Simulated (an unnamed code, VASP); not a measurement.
Se in VASP and in the unnamed code

```xyz
3
Lattice="4.5048 0.0000 0.0000 -2.2524 3.9013 0.0000 0.0000 0.0000 4.9788" Properties=species:S:1:pos:R:3 pbc="T T T"
Se    0.9859    0.0000    1.6596
Se   -0.4929    0.8538    3.3192
Se    1.7595    3.0475    0.0000
```

Alike in both runs: functional LDA; k mesh 9 × 9 × 6; occupations gaussian, width 0.02 eV; no spin polarisation.

The unnamed code relaxed the structure, and its values are those at the end. VASP's run is a single point on that final structure, the one shown.

|  | VASP | unnamed code |
| --- | --- | --- |
| version | VASP 6.6.1 | unnamed code |
| potentials or method | VASP PAW LDA potentials, release 64 (Se), cutoff 520 eV | scalar-relativistic, plane waves, PAW |
| valence electrons in the cell | 18 | 48 |

|  | VASP | unnamed code | unnamed code less VASP |
| --- | --- | --- | --- |
| gap on the k mesh at the Fermi level (eV) | 1.00 | 1.01 | +0.011 |
| least direct gap on the mesh (eV) | 1.23 | 1.24 | +0.009 |
| pressure (GPa) | -2.3 | -2.5 | -0.20 |
| rms of the force components (eV/Å) | 0.031 | 0.000 | -0.0305 |

LDA's correlation is that of Perdew and Zunger in VASP and of Perdew and Wang (1992) in the unnamed code. VASP's potentials hold 18 valence electrons a cell and the unnamed code's 48, so a difference there can come from the potentials and not from the codes. The unnamed code's warnings: stress scf threshold loose.

Run times:

|  | VASP | unnamed code |
| --- | --- | --- |
| wall time | not given | 13 s |
| run on | 1 core | 2 threads |
| processor | virtual AMD Turin | Intel Xeon Platinum 8559C (Emerald Rapids) |
| launch command | `mpirun -np 1 vasp_std > vasp.out` | `dft run input.yaml --threads 2 --pin off --max-ram 5120MiB --backend cpu --events-out ev --progress --plain --runs-dir out` |

Each run was timed once on a shared host, so it is rough. The unnamed code's time covers its whole relaxation, of 3 steps. The unnamed code was a development build. These times show the scale of the cost.
